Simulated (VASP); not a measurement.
Input of a VASP 6.6.1 run:

Contents of INCAR:

```
SYSTEM = Na3Re2Te2
ALGO = Normal
EDIFF = 1E-6
ENCUT = 600
GGA = PE
GGA_COMPAT = .FALSE.
ISIF = 2
ISMEAR = 0
LASPH = .TRUE.
LCHARG = .TRUE.
LELF = .TRUE.
LREAL = .FALSE.
LVHAR = .TRUE.
LWAVE = .FALSE.
NBANDS = 32
NELM = 120
PREC = Accurate
SIGMA = 0.2
```

Contents of KPOINTS:

```
k-points
0
G
  4 4 4
  0 0 0
```

Contents of POSCAR:

```
Na3Re2Te2
1.0
    2.7367566676      1.5800671969      5.6317366722
   -2.7367566676      1.5800671969      5.6317366722
    0.0000000000     -3.1601343994      5.6317366706
Na Re Te
3 2 2
Direct
    0.5000000000      0.0000000000      0.5000000000
    0.5000000000      0.5000000000      0.0000000000
    0.0000000000      0.5000000000      0.5000000000
    0.8415702514      0.8415702514      0.8415702514
    0.1584297486      0.1584297486      0.1584297486
    0.0000000000      0.0000000000      0.0000000000
    0.5000000000      0.5000000000      0.5000000000
```

Potentials or basis: VASP PAW PBE potentials, release 64 (Na_pv, Re, Te).

Command:

```bash
$ cat potpaw_PBE.64/Na_pv/POTCAR potpaw_PBE.64/Re/POTCAR potpaw_PBE.64/Te/POTCAR > POTCAR
$ mpirun -np 1 vasp_std > vasp.out
```

(1) Predict the pressure.

(2) What does it give for the largest force?

## Answers

(1) 0.1 GPa.

(2) 0.065 eV/Å.

The PBE single point behind this (7 atoms in its input) took 2.9 min (wall time) on one MPI rank of Intel Xeon 8481C. The host was shared with other jobs, which can slow a run.
